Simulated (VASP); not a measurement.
# Zr3MoS2 (an interface model) in VASP: single point with PBEsol+D4

Aim: the single point of Zr3MoS2 (an interface model) with PBEsol+D4.

Everything below comes from runs of VASP 6.6.1. Logs are shortened: lines on timing, memory, paths and dates and some standing lists are left out, and cuts for length are marked.

## Step 1: The cell of the first run

The cell holds layers of an interface, 6 atoms: a = 3.125 Å, b = 3.125 Å, c = 25.111 Å, α = 90.00°, β = 90.00°, γ = 120.00°.

## Step 2: Single point, PBEsol+D4

INCAR reads:

```
SYSTEM = Zr3MoS2
ALGO = Normal
DIPOL = 0.5 0.5 0.514
EDIFF = 1E-6
ENCUT = 400
GGA = PS
GGA_COMPAT = .FALSE.
IDIPOL = 3
ISIF = 2
ISMEAR = 1
IVDW = 13
LASPH = .TRUE.
LCHARG = .FALSE.
LDIPOL = .TRUE.
LREAL = .FALSE.
LWAVE = .FALSE.
NBANDS = 40
NELM = 120
NELMDL = -8
PREC = Accurate
SIGMA = 0.1
```

KPOINTS reads:

```
k-points
0
G
  8 8 1
  0 0 0
```

POSCAR reads:

```
Zr3MoS2
1.0
    3.1251695608      0.0000000000      0.0000000000
   -1.5625847804      2.7064762308      0.0000000000
    0.0000000000      0.0000000000     25.1112758577
Zr S Mo
3 2 1
Direct
    0.3333333333      0.6666666667      0.2787592331
    0.6666666667      0.3333333333      0.3774585568
    0.3333333333      0.6666666667      0.4819728032
    0.3333333333      0.6666666667      0.5863399041
    0.3333333333      0.6666666667      0.7121020200
    1.0000000000      0.0000000000      0.6501514464
```

Potentials or basis: VASP PAW PBE potentials, release 64 (Zr_sv, S, Mo_sv).

Command:

```console
> cat potpaw_PBE.64/Zr_sv/POTCAR potpaw_PBE.64/S/POTCAR potpaw_PBE.64/Mo_sv/POTCAR > POTCAR
> mpirun -np 1 vasp_std > vasp.out
```

OUTCAR:

```text
SYSTEM = Zr3MoS2
   EDIFF = 1E-6
   ENCUT = 400
   GGA = PS
   ISIF = 2
   ISMEAR = 1
   IVDW = 13
   LASPH = .TRUE.
   LREAL = .FALSE.
   NELM = 120
   NELMDL = -8
   PREC = Accurate

 ion  position               nearest neighbor table
   1  0.333  0.667  0.279-   2 3.07   2 3.07   2 3.07
   2  0.667  0.333  0.377-   1 3.07   1 3.07   1 3.07   3 3.18   3 3.18   3 3.18
   3  0.333  0.667  0.482-   4 2.62   2 3.18   2 3.18   2 3.18
   4  0.333  0.667  0.586-   6 2.41   6 2.41   6 2.41   3 2.62
   5  0.333  0.667  0.712-   6 2.38   6 2.38   6 2.38
   6  0.000  0.000  0.650-   5 2.38   5 2.38   5 2.38   4 2.41   4 2.41   4 2.41

  LATTYP: Found a hexagonal cell.
 ALAT       =     3.1251695608
 C/A-ratio  =     8.0351722904

  Lattice vectors:

 A1 = (   3.1251695608,   0.0000000000,   0.0000000000)
 A2 = (  -1.5625847804,   2.7064762308,   0.0000000000)
 A3 = (   0.0000000000,   0.0000000000,  25.1112758577)

Analysis of symmetry for initial positions (statically):
=====================================================================
 Subroutine PRICEL returns:
 Original cell was already a primitive cell.

 Routine SETGRP: Setting up the symmetry group for a
 hexagonal supercell.

 Subroutine GETGRP returns: Found  6 space group operations
 (whereof  6 operations were pure point group operations)
 out of a pool of 24 trial point group operations.

The static configuration has the point symmetry C_3v.

Analysis of symmetry for dynamics (positions and initial velocities):
=====================================================================
 Subroutine PRICEL returns:
 Original cell was already a primitive cell.

 Routine SETGRP: Setting up the symmetry group for a
 hexagonal supercell.

 Subroutine GETGRP returns: Found  6 space group operations
 (whereof  6 operations were pure point group operations)
 out of a pool of 24 trial point group operations.

The dynamic configuration has the point symmetry C_3v.

 Subroutine INISYM returns: Found  6 space group operations
 (whereof  6 operations are pure point group operations),
 and found     1 'primitive' translations

----------------------------------------------------------------------------------------

                                     Primitive cell

  volume of cell :     212.3961

  direct lattice vectors                    reciprocal lattice vectors
     3.125169561  0.000000000  0.000000000     0.319982638  0.184742062  0.000000000
    -1.562584780  2.706476231  0.000000000     0.000000000  0.369484124  0.000000000
     0.000000000  0.000000000 25.111275858     0.000000000  0.000000000  0.039822748

  length of vectors
     3.125169561  3.125169561 25.111275858     0.369484124  0.369484124  0.039822748

  position of ions in fractional coordinates (direct lattice)
     0.333333333  0.666666667  0.278759233
     0.666666667  0.333333333  0.377458557
     0.333333333  0.666666667  0.481972803
     0.333333333  0.666666667  0.586339904
     0.333333333  0.666666667  0.712102020
     0.000000000  0.000000000  0.650151446

  ion indices of the primitive-cell ions
   primitive index   ion index
                 1           1
                 2           2
                 3           3
                 4           4
                 5           5
                 6           6

----------------------------------------------------------------------------------------

 KPOINTS: k-points

Automatic generation of k-mesh.
 Grid dimensions read from file:
 generate k-points for:    8    8    1

 Generating k-lattice:

  Cartesian coordinates                     Fractional coordinates (reciprocal lattice)
     0.039997830  0.023092758  0.000000000     0.125000000 -0.000000000  0.000000000
     0.000000000  0.046185516  0.000000000     0.000000000  0.125000000  0.000000000
     0.000000000  0.000000000  0.039822748     0.000000000  0.000000000  1.000000000

  Length of vectors
     0.046185516  0.046185516  0.039822748

  Shift w.r.t. Gamma in fractional coordinates (k-lattice)
     0.000000000  0.000000000  0.000000000

 Subroutine IBZKPT returns following result:
 ===========================================

 Found     10 irreducible k-points:

 Following reciprocal coordinates:
            Coordinates               Weight
  0.000000  0.000000  0.000000      1.000000
  0.125000 -0.000000  0.000000      6.000000
  0.250000 -0.000000  0.000000      6.000000
  0.375000  0.000000  0.000000      6.000000
  0.500000 -0.000000  0.000000      3.000000
  0.125000  0.125000  0.000000      6.000000
  0.250000  0.125000  0.000000     12.000000
  0.375000  0.125000  0.000000     12.000000
  0.250000  0.250000  0.000000      6.000000
  0.375000  0.250000  0.000000      6.000000
   k-points           NKPTS =     10   k-points in BZ     NKDIM =     10   number of bands    NBANDS=     40
   number of dos      NEDOS =    301   number of ions     NIONS =      6
   total plane-waves  NPLWV =  67200
   dimension x,y,z NGX =    20 NGY =   20 NGZ =  168
   dimension x,y,z NGXF=    40 NGYF=   40 NGZF=  336
   ions per type =               3   2   1
   NGX,Y,Z   is equivalent  to a cutoff of  10.64, 10.64, 11.12 a.u.
   NGXF,Y,Z  is equivalent  to a cutoff of  21.28, 21.28, 22.24 a.u.
 SYSTEM =  Zr3MoS2
   PREC   = accura    normal or accurate (medium, high low for compatibility)
   ISTART =      0    job   : 0-new  1-cont  2-samecut
   ICHARG =      2    charge: 1-file 2-atom 10-const
   ISPIN  =      1    spin polarized calculation?
   LNONCOLLINEAR =      F non collinear calculations
   LSORBIT =      F    spin-orbit coupling
   LASPH  =      T    aspherical Exc in radial PAW
   ENCUT  =  400.0 eV  29.40 Ry    5.42 a.u.   5.10  5.10 40.95*2*pi/ulx,y,z
   NELM   =    120;   NELMIN=  2; NELMDL= -8     # of ELM steps
   EDIFF  = 0.1E-05   stopping-criterion for ELM
   LREAL  =      F    real-space projection
   EDIFFG = 0.1E-04   stopping-criterion for IOM
   NSW    =      0    number of steps for IOM
   IBRION =     -1    ionic relax: 0-MD 1-quasi-New 2-CG
   NFREE  =      0    steps in history (QN), initial steepest desc. (CG)
   ISIF   =      2    stress and relaxation
   ISYM   =      2    0-nonsym 1-usesym 2-fastsym
   POTIM  = 0.5000    time-step for ionic-motion
   TEBEG  =    0.0;   TEEND  =   0.0 temperature during run
   PSTRESS=    0.0 pullay stress
   NELECT =      62.0000    total number of electrons
   NUPDOWN=      -1.0000    fix difference up-down
   EMIN   =  10.00;   EMAX   =-10.00  energy-range for DOS
   EFERMI =   0.00;   METHOD = LEGACY
   ISMEAR =     1;   SIGMA  =   0.10  broadening in eV -4-tet -1-fermi 0-gaus
   EFERMI_NEDOS =   21; number of points for ismear=-14 and -15
   IALGO  =     38    algorithm
   IMIX   =      4    mixing-type and parameters
     AMIX     =   0.40;   BMIX     =  1.00
     AMIX_MAG =   1.60;   BMIX_MAG =  1.00
  volume/ion in A,a.u.               =      35.40       238.89
  Fermi-wavevector in a.u.,A,eV,Ry     =   1.085983  2.052211 16.046167  1.179360
  Thomas-Fermi vector in A             =   2.222110
   LORBIT       =      0    0 simple, 1 ext, 2 COOP (PROOUT), +10 PAW based schemes
   GGA     = PS    functional components
   LHFCALC =     F    Hartree Fock is set to
   AEXX    =    0.0000 exact exchange contribution
   IVDW    =    13    specifies the selected vdW correction
   LEPSILON=     F    determine dielectric tensor
   LRPA    =     F    only Hartree local field effects (RPA)
 non-spin polarized calculation
 Methfessel and Paxton  Order N= 1 SIGMA  =   0.10
  energy-cutoff  :      400.00
  volume of cell :      212.40
 maximum number of plane-waves:      3883
   NGX = 11   NGY = 11   NGZ = 81

 dipolmoment           0.000000      0.000000     -0.013511 electrons x Angstroem

 number of electron      62.0000004 magnetization

 dipolmoment           0.000000      0.000000      0.020146 electrons x Angstroem

 Free energy of the ion-electron system (eV)
  ---------------------------------------------------
  ext. energy  EPLUGINS =         0.00000000
  ---------------------------------------------------
  free energy    TOTEN  =       -49.54819286 eV

  energy without entropy =      -49.55085197  energy(sigma->0) =      -49.54907923

 E-fermi :   2.9297     XC(G=0):  -6.8681

 val. band max:        2.9273975531   @ k =   0.0000   0.0000   0.0000
 cond. band min:       3.0130064782   @ k =   0.2500  -0.0000   0.0000
 fundamental gap:      0.0856089251
 Fermi energy:         2.9296853046

 k-point     1 :       0.0000    0.0000    0.0000
  band No.  band energies     occupation
      1     -58.8326      2.00000
      2     -45.6216      2.00000
      3     -45.5271      2.00000
      4     -45.2065      2.00000
      5     -33.0425      2.00000
      6     -32.7889      2.00000
[... 32 lines left out ...]
     39       4.5395     -0.00000
     40       4.9126     -0.00000

 k-point     2 :       0.1250   -0.0000    0.0000
  band No.  band energies     occupation
      1     -58.8255      2.00000
      2     -45.6021      2.00000
      3     -45.5082      2.00000
      4     -45.1896      2.00000
      5     -33.0290      2.00000
      6     -32.8572      2.00000
[... 32 lines left out ...]
     39       4.5463     -0.00000
     40       4.9440      0.00000

 k-point     3 :       0.2500   -0.0000    0.0000
  band No.  band energies     occupation
      1     -58.8083      2.00000
      2     -45.5545      2.00000
      3     -45.4624      2.00000
      4     -45.1484      2.00000
      5     -33.0198      2.00000
      6     -32.9960      2.00000
[... 251 lines left out ...]
  band No.  band energies     occupation
      1     -58.7840      2.00000
      2     -45.4865      2.00000
      3     -45.3966      2.00000
      4     -45.0895      2.00000
      5     -33.1593      2.00000
      6     -32.9808      2.00000
[... 32 lines left out ...]
     39       5.2053      0.00000
     40       6.1654      0.00000

 k-point    10 :       0.3750    0.2500    0.0000
  band No.  band energies     occupation
      1     -58.7789      2.00000
      2     -45.4723      2.00000
      3     -45.3828      2.00000
      4     -45.0773      2.00000
      5     -33.1645      2.00000
      6     -33.0332      2.00000
[... 32 lines left out ...]
     39       5.3988      0.00000
     40       6.5269      0.00000

------------------------ aborting loop because EDIFF is reached ----------------------------------------

 vacuum level on the upper side and lower side of the slab       (xc-potential included)        -0.226        -0.632

  DFT-D4 for vdW energy calculation

  Edisp (eV):   -0.95858

  FORCE on cell =-STRESS in cart. coord.  units (eV):
  Direction    XX          YY          ZZ          XY          YZ          ZX
  --------------------------------------------------------------------------------------
  -------------------------------------------------------------------------------------
  Total      -1.23063    -1.23063    -0.12619     0.00000    -0.00000     0.00000
  in kB      -9.28310    -9.28310    -0.95190     0.00000    -0.00000     0.00000
  external pressure =       -6.51 kB  Pullay stress =        0.00 kB

 VOLUME and BASIS-vectors are now :
 -----------------------------------------------------------------------------
  energy-cutoff  :      400.00
  volume of cell :      212.40
      direct lattice vectors                 reciprocal lattice vectors
     3.125169561  0.000000000  0.000000000     0.319982638  0.184742062  0.000000000
    -1.562584780  2.706476231  0.000000000     0.000000000  0.369484124  0.000000000
     0.000000000  0.000000000 25.111275858     0.000000000  0.000000000  0.039822748

 POSITION                                       TOTAL-FORCE (eV/Angst)
 -----------------------------------------------------------------------------------
     -0.00000      1.80432      7.00000         0.000000     -0.000000     -0.007239
      1.56258      0.90216      9.47847         0.000000     -0.000000      0.008461
     -0.00000      1.80432     12.10295         0.000000     -0.000000     -0.018583
     -0.00000      1.80432     14.72374        -0.000000      0.000000     -0.005339
     -0.00000      1.80432     17.88179         0.000000     -0.000000      0.010772
      0.00000      0.00000     16.32613         0.000000     -0.000000      0.011929
 -----------------------------------------------------------------------------------
    total drift:                               -0.000000     -0.000000      0.002408

  FREE ENERGIE OF THE ION-ELECTRON SYSTEM (eV)
  ---------------------------------------------------
  free  energy   TOTEN  =       -50.5067765175 eV

  energy  without entropy=      -50.5094356238  energy(sigma->0) =      -50.50766289

 vacuum level on the upper side and lower side of the slab         7.364         6.949
```

Run time: 2.6 min. Hardware: 1 thread of Intel Xeon (Emerald Rapids), shared host; peak memory 0.27 GiB.

What came out:

```yaml
Free_energy: -50.5068 eV
Largest_force: 0.019 eV/Å
Band_gap_on_the_k_mesh: zero (bands 31 and 32 overlap by 1.19 eV)
Dispersion_energy_per_atom: -0.160 eV
```

Forces in eV/Å, atoms in the order of the input:
```
Zr   0.000  0.000 -0.007
Zr   0.000  0.000  0.008
Zr   0.000  0.000 -0.019
S    0.000  0.000 -0.005
S    0.000  0.000  0.011
Mo   0.000  0.000  0.012
```

Caveat: the PAW data sets were made with another functional, which shifts forces and pressure a little.

The gap in the log of VASP goes by the Fermi energy; the results here count the filled bands.